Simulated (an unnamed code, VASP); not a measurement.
**One calculation of GdO, two programs**

```xyz
2
Lattice="0.0000 2.6689 2.6689 2.6689 0.0000 2.6689 2.6689 2.6689 0.0000" Properties=species:S:1:pos:R:3 pbc="T T T"
Gd    0.0000    0.0000    0.0000
O     4.0033    4.0033    4.0033
```

Change from the starting cell: volume scaled by 0.97, PAW files.

Alike in both runs: task electric field gradients; functional PBEsol; k mesh 13 × 13 × 13; occupations fermi-dirac, width 0.08 eV; collinear spin.

|  | VASP | unnamed code |
| --- | --- | --- |
| version | VASP 6.6.1 | unnamed code |
| potentials or method | VASP PAW PBE potentials, release 64 (Gd, O) | PAW with the unnamed code's default frozen-core files, scalar-relativistic |
| plane-wave cutoff (eV) | 520 | 420 |
| valence electrons in the cell | 24 | 24 |

```csv
,VASP,unnamed code,unnamed code less VASP
pressure (GPa),-1.1,-1.3,-0.16
net moment per atom (μB),3.74,3.73,-0.007
size of the moment on the site where the two differ most (μB),6.85,6.79,-0.063
```

VASP's potentials were made for PBE, not for PBEsol. Site moments also hang on the region over which each program counts them. The functional is the same, so the differences come from potentials, cutoffs and numerics.

Spin-orbit coupling is off throughout.

Run times:

|  | VASP | unnamed code |
| --- | --- | --- |
| wall time | not given | 14 s |
| run on | 1 core | 1 thread |
| processor | Intel Xeon Platinum 8488C (Sapphire Rapids) | not recorded |
| launch command | `mpirun -np 1 vasp_std > vasp.out` | `dft run input.yaml --threads 1 --pin off --max-ram 3072MiB --backend cpu --events-out ev --progress --plain --runs-dir out` |

Each run was timed once on a host shared with other jobs, which can slow it. A time includes anything else that the run computed. The unnamed code was a development build. These times show the scale of the cost.
